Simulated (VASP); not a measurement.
Wanted: the native input for a VASP 6.6.1 run.

```
Task                   : single point
Functional             : LDA
Potentials or basis    : VASP PAW LDA potentials, release 64 (W_sv, S)
Cutoff                 : 520 eV
k mesh                 : 12 × 12 × 1
Occupations            : fermi-dirac, width 0.02 eV
Spin                   : no spin polarisation
Dipole correction      : yes
Further INCAR settings : ALGO = Normal; EDIFF = 1e-06; NBANDS = 20
```

The structure of WS2 lies in POSCAR:

```
WS2
1.0
    3.1254678947      0.0000000000      0.0000000000
   -1.5627339474      2.7067345955      0.0000000000
    0.0000000000      0.0000000000     30.8325707176
W S
1 2
Direct
    0.3333333333      0.6666666667      0.2918991116
    0.6666666667      0.3333333333      0.3425044603
    0.6666666667      0.3333333333      0.2412937629
```

One way to write it, as run:

INCAR

```
SYSTEM = WS2
ALGO = Normal
DIPOL = 0.5 0.5 0.292
EDIFF = 1E-6
ENCUT = 520
IDIPOL = 3
ISIF = 2
ISMEAR = -1
LASPH = .True.
LCHARG = .False.
LDIPOL = .True.
LREAL = .False.
LWAVE = .False.
NBANDS = 20
NELM = 100
PREC = Accurate
SIGMA = 0.02
```

KPOINTS

```
k-points
0
Gamma
  12 12 1
  0 0 0
```

Potentials or basis: VASP PAW LDA potentials, release 64 (W_sv, S).

The run is started by

```bash
$ cat potpaw_LDA.64/W_sv/POTCAR potpaw_LDA.64/S/POTCAR > POTCAR
$ mpirun -np 1 vasp_std > vasp.out
```

It gave:

- Largest force: 0.053 eV/Å
- Band gap on the k mesh: 2.00 eV

Caveat: spin-orbit coupling is left out, which moves the levels of the heavy elements.

Run time: 92 s on 1 thread of Intel(R) Xeon(R) Platinum 8559C (Emerald Rapids) (shared host), peak memory 0.33 GiB.
